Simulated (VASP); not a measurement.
# Pd (Pm-3m) in VASP: a series of runs

Pd is run at these levels: PBE; tasks: electric field gradients, density of states.

Program: VASP 6.6.1. These are calculated values, not measurements. Logs are shortened: lines on timing, memory, paths and dates and some standing lists are left out, and cuts for length are marked.

## Step 1: The cell of the first run

It takes space group Pm-3m (No. 221, cubic). The conventional cell has a = 2.630 Å, b = 2.630 Å, c = 2.630 Å, α = 90.00°, β = 90.00°, γ = 90.00°. Within 3.5 Å of Pd (site symmetry m-3m) lie 6 Pd at 2.63 Å.

## Step 2: Electric field gradients, PBE (volume scaled by 1.02)

File INCAR:

```
PREC = Accurate
ENCUT = 520
EDIFF = 1E-8
ISMEAR = -1
SIGMA = 0.03
LREAL = False
LASPH = True
NELM = 60
ALGO = Normal
ISIF = 2
LWAVE = False
LCHARG = False
GGA = PE
LEFG = True
NBANDS = 11
```

File KPOINTS:

```
regular mesh
0
Gamma
  13 13 13
```

File POSCAR:

```
Pd
1.0
    2.6302256987      0.0000000000      0.0000000000
    0.0000000000      2.6302256987      0.0000000000
    0.0000000000      0.0000000000      2.6302256987
Pd
1
Direct
    0.0000000000      0.0000000000      0.0000000000
```

Potentials or basis: VASP PAW PBE potentials, release 64 (Pd).

The run is started by

```console
> cat potpaw_PBE.64/Pd/POTCAR > POTCAR
> mpirun -np 1 vasp_std > vasp.out
```

OUTCAR:

```text
PREC = Accurate
   ENCUT = 520
   EDIFF = 1E-8
   ISMEAR = -1
   LREAL = False
   LASPH = True
   NELM = 60
   ISIF = 2
   GGA = PE

 ion  position               nearest neighbor table
   1  0.000  0.000  0.000-

  LATTYP: Found a simple cubic cell.
 ALAT       =     2.6302256987

  Lattice vectors:

 A1 = (   2.6302256987,   0.0000000000,   0.0000000000)
 A2 = (   0.0000000000,   2.6302256987,   0.0000000000)
 A3 = (   0.0000000000,   0.0000000000,   2.6302256987)

Analysis of symmetry for initial positions (statically):
=====================================================================
 Subroutine PRICEL returns:
 Original cell was already a primitive cell.

 Routine SETGRP: Setting up the symmetry group for a
 simple cubic supercell.

 Subroutine GETGRP returns: Found 48 space group operations
 (whereof 48 operations were pure point group operations)
 out of a pool of 48 trial point group operations.

The static configuration has the point symmetry O_h .

Analysis of symmetry for dynamics (positions and initial velocities):
=====================================================================
 Subroutine PRICEL returns:
 Original cell was already a primitive cell.

 Routine SETGRP: Setting up the symmetry group for a
 simple cubic supercell.

 Subroutine GETGRP returns: Found 48 space group operations
 (whereof 48 operations were pure point group operations)
 out of a pool of 48 trial point group operations.

The dynamic configuration has the point symmetry O_h .

 Subroutine INISYM returns: Found 48 space group operations
 (whereof 48 operations are pure point group operations),
 and found     1 'primitive' translations

----------------------------------------------------------------------------------------

                                     Primitive cell

  volume of cell :      18.1961

  direct lattice vectors                    reciprocal lattice vectors
     2.630225699  0.000000000  0.000000000     0.380195510  0.000000000  0.000000000
     0.000000000  2.630225699  0.000000000     0.000000000  0.380195510  0.000000000
     0.000000000  0.000000000  2.630225699     0.000000000  0.000000000  0.380195510

  length of vectors
     2.630225699  2.630225699  2.630225699     0.380195510  0.380195510  0.380195510

  position of ions in fractional coordinates (direct lattice)
     0.000000000  0.000000000  0.000000000

  ion indices of the primitive-cell ions
   primitive index   ion index
                 1           1

----------------------------------------------------------------------------------------

 KPOINTS: regular mesh

Automatic generation of k-mesh.
 Grid dimensions read from file:
 generate k-points for:   13   13   13

 Generating k-lattice:

  Cartesian coordinates                     Fractional coordinates (reciprocal lattice)
     0.029245808  0.000000000  0.000000000     0.076923077  0.000000000  0.000000000
     0.000000000  0.029245808  0.000000000     0.000000000  0.076923077  0.000000000
     0.000000000  0.000000000  0.029245808     0.000000000  0.000000000  0.076923077

  Length of vectors
     0.029245808  0.029245808  0.029245808

  Shift w.r.t. Gamma in fractional coordinates (k-lattice)
     0.000000000  0.000000000  0.000000000

 Subroutine IBZKPT returns following result:
 ===========================================

 Found     84 irreducible k-points:

 Following reciprocal coordinates:
            Coordinates               Weight
  0.000000  0.000000  0.000000      1.000000
  0.076923  0.000000  0.000000      6.000000
  0.153846  0.000000  0.000000      6.000000
  0.230769  0.000000  0.000000      6.000000
  0.307692  0.000000  0.000000      6.000000
  0.384615  0.000000  0.000000      6.000000
[... 16 lines left out ...]
  0.307692  0.307692  0.000000     12.000000
  0.384615  0.307692  0.000000     24.000000
 [... further k-points ...]
   k-points           NKPTS =     84   k-points in BZ     NKDIM =     84   number of bands    NBANDS=     11
   number of dos      NEDOS =    301   number of ions     NIONS =      1
   total plane-waves  NPLWV =   8000
   dimension x,y,z NGX =    20 NGY =   20 NGZ =   20
   dimension x,y,z NGXF=    40 NGYF=   40 NGZF=   40
   ions per type =               1
   NGX,Y,Z   is equivalent  to a cutoff of  12.64, 12.64, 12.64 a.u.
   NGXF,Y,Z  is equivalent  to a cutoff of  25.28, 25.28, 25.28 a.u.
 SYSTEM =  unknown system
   PREC   = accura    normal or accurate (medium, high low for compatibility)
   ISTART =      0    job   : 0-new  1-cont  2-samecut
   ICHARG =      2    charge: 1-file 2-atom 10-const
   ISPIN  =      1    spin polarized calculation?
   LNONCOLLINEAR =      F non collinear calculations
   LSORBIT =      F    spin-orbit coupling
   LASPH  =      T    aspherical Exc in radial PAW
   ENCUT  =  520.0 eV  38.22 Ry    6.18 a.u.   4.89  4.89  4.89*2*pi/ulx,y,z
   NELM   =     60;   NELMIN=  2; NELMDL= -5     # of ELM steps
   EDIFF  = 0.1E-07   stopping-criterion for ELM
   LREAL  =      F    real-space projection
   EDIFFG = 0.1E-06   stopping-criterion for IOM
   NSW    =      0    number of steps for IOM
   IBRION =     -1    ionic relax: 0-MD 1-quasi-New 2-CG
   NFREE  =      0    steps in history (QN), initial steepest desc. (CG)
   ISIF   =      2    stress and relaxation
   ISYM   =      2    0-nonsym 1-usesym 2-fastsym
   POTIM  = 0.5000    time-step for ionic-motion
   TEBEG  =    0.0;   TEEND  =   0.0 temperature during run
   PSTRESS=    0.0 pullay stress
   NELECT =      10.0000    total number of electrons
   NUPDOWN=      -1.0000    fix difference up-down
   EMIN   =  10.00;   EMAX   =-10.00  energy-range for DOS
   EFERMI =   0.00;   METHOD = LEGACY
   ISMEAR =    -1;   SIGMA  =   0.03  broadening in eV -4-tet -1-fermi 0-gaus
   EFERMI_NEDOS =   21; number of points for ismear=-14 and -15
   IALGO  =     38    algorithm
   IMIX   =      4    mixing-type and parameters
     AMIX     =   0.40;   BMIX     =  1.00
     AMIX_MAG =   1.60;   BMIX_MAG =  1.00
  volume/ion in A,a.u.               =      18.20       122.79
  Fermi-wavevector in a.u.,A,eV,Ry     =   1.340958  2.534043 24.465563  1.798168
  Thomas-Fermi vector in A             =   2.469230
   LORBIT       =      0    0 simple, 1 ext, 2 COOP (PROOUT), +10 PAW based schemes
   GGA     = PE    functional components
   LHFCALC =     F    Hartree Fock is set to
   AEXX    =    0.0000 exact exchange contribution
   IVDW    =     0    specifies the selected vdW correction
   LEPSILON=     F    determine dielectric tensor
   LRPA    =     F    only Hartree local field effects (RPA)
 non-spin polarized calculation
  energy-cutoff  :      520.00
  volume of cell :       18.20
 maximum number of plane-waves:       502
 NGX is ok and might be reduce to    20
   NGX =  9   NGY =  9   NGZ =  9

 number of electron      10.0000003 magnetization

 Free energy of the ion-electron system (eV)
  ---------------------------------------------------
  ext. energy  EPLUGINS =         0.00000000
  ---------------------------------------------------
  free energy    TOTEN  =        -4.71430129 eV

  energy without entropy =       -4.70963382  energy(sigma->0) =       -4.71196756

 E-fermi :   6.8803     XC(G=0): -11.7861

 val. band max:        6.8788734111   @ k =   0.0000   0.0000   0.0000
 cond. band min:       6.8829855486   @ k =   0.3077   0.0769   0.0000
 fundamental gap:      0.0041121375
 Fermi energy:         6.8803110959

 k-point     1 :       0.0000    0.0000    0.0000
  band No.  band energies     occupation
      1       1.1031      2.00000
      2       2.5502      2.00000
      3       2.5502      2.00000
      4       6.8789      1.02396
      5       6.8789      1.02396
      6       6.8789      1.02396
      7      23.1768      0.00000
      8      23.1768      0.00000
      9      23.1768      0.00000
     10      29.3560      0.00000
     11      29.3638      0.00000

 k-point     2 :       0.0769    0.0000    0.0000
  band No.  band energies     occupation
      1       1.2518      2.00000
      2       2.5747      2.00000
      3       2.6675      2.00000
      4       6.7822      1.92672
      5       6.7822      1.92672
      6       6.8866      0.89551
      7      21.9791      0.00000
      8      23.4224      0.00000
      9      23.4224      0.00000
     10      29.0175      0.00000
     11      29.4286      0.00000
[... 295 lines left out ...]
 k-point    24 :       0.3846    0.3077    0.0000
  band No.  band energies     occupation
      1       3.1560      2.00000
      2       3.3661      2.00000
      3       5.7457      2.00000
      4       5.7772      2.00000
      5       6.0538      2.00000
      6       8.5581      0.00000
      7      14.4159      0.00000
      8      19.4274      0.00000
      9      23.8107      0.00000
     10      28.8031      0.00000
     11      30.9182      0.00000

 [... further k-points ...]

------------------------ aborting loop because EDIFF is reached ----------------------------------------

  FORCE on cell =-STRESS in cart. coord.  units (eV):
  Direction    XX          YY          ZZ          XY          YZ          ZX
  --------------------------------------------------------------------------------------
  -------------------------------------------------------------------------------------
  Total       -0.2936597     -0.2936597     -0.2936597      0.0000000      0.0000000      0.0000000
  in kB      -25.8568629    -25.8568629    -25.8568629      0.0000000      0.0000000      0.0000000
  external PRESSURE =     -25.8568629 kB  Pullay stress =       0.0000000 kB

 VOLUME and BASIS-vectors are now :
 -----------------------------------------------------------------------------
  energy-cutoff  :      520.00
  volume of cell :       18.20
      direct lattice vectors                 reciprocal lattice vectors
     2.630225699  0.000000000  0.000000000     0.380195510  0.000000000  0.000000000
     0.000000000  2.630225699  0.000000000     0.000000000  0.380195510  0.000000000
     0.000000000  0.000000000  2.630225699     0.000000000  0.000000000  0.380195510

 POSITION                                       TOTAL-FORCE (eV/Angst)
 -----------------------------------------------------------------------------------
      0.00000      0.00000      0.00000         0.000000      0.000000      0.000000
 -----------------------------------------------------------------------------------
    total drift:                                0.000000      0.000000      0.000000

  FREE ENERGIE OF THE ION-ELECTRON SYSTEM (eV)
  ---------------------------------------------------
  free  energy   TOTEN  =        -4.7143012940 eV

  energy  without entropy=       -4.7096338165  energy(sigma->0) =       -4.71196756

 Electric field gradients (V/A^2)
---------------------------------------------------------------------
 ion       V_xx      V_yy      V_zz      V_xy      V_xz      V_yz
---------------------------------------------------------------------
   1       0.000    -0.000     0.000     0.000    -0.000    -0.000
---------------------------------------------------------------------

 Electric field gradients after diagonalization (V/A^2)
 (convention: |V_zz| > |V_xx| > |V_yy|)
----------------------------------------------------------------------
 ion       V_xx      V_yy      V_zz     asymmetry (V_yy - V_xx)/ V_zz
----------------------------------------------------------------------
   1       0.000    -0.000     0.000      -0.272
----------------------------------------------------------------------

           NMR quadrupolar parameters

 Cq : quadrupolar parameter    Cq=e*Q*V_zz/h
 eta: asymmetry parameters     (V_yy - V_xx)/ V_zz
 Q  : nuclear electric quadrupole moment in mb (millibarn)
----------------------------------------------------------------------
 ion       Cq(MHz)       eta       Q (mb)
----------------------------------------------------------------------
   1       0.000      -0.272       1.000
----------------------------------------------------------------------
```

It took 23 s on 1 thread of Intel Xeon 8259CL, shared host; peak memory 0.13 GiB.

Results:

| Property | Result |
| --- | --- |
| Free energy | -4.7143 eV |
| Pressure | -2.6 GPa |
| Band gap on the k mesh | zero (band 5 reaches 7.91 eV, above the bottom of band 6 at 6.30 eV) |

Caveat: without QUAD_EFG the Cq values of the log hold for a quadrupole moment of 1 mb, not for the nuclei.

[end of part 1 of 2]
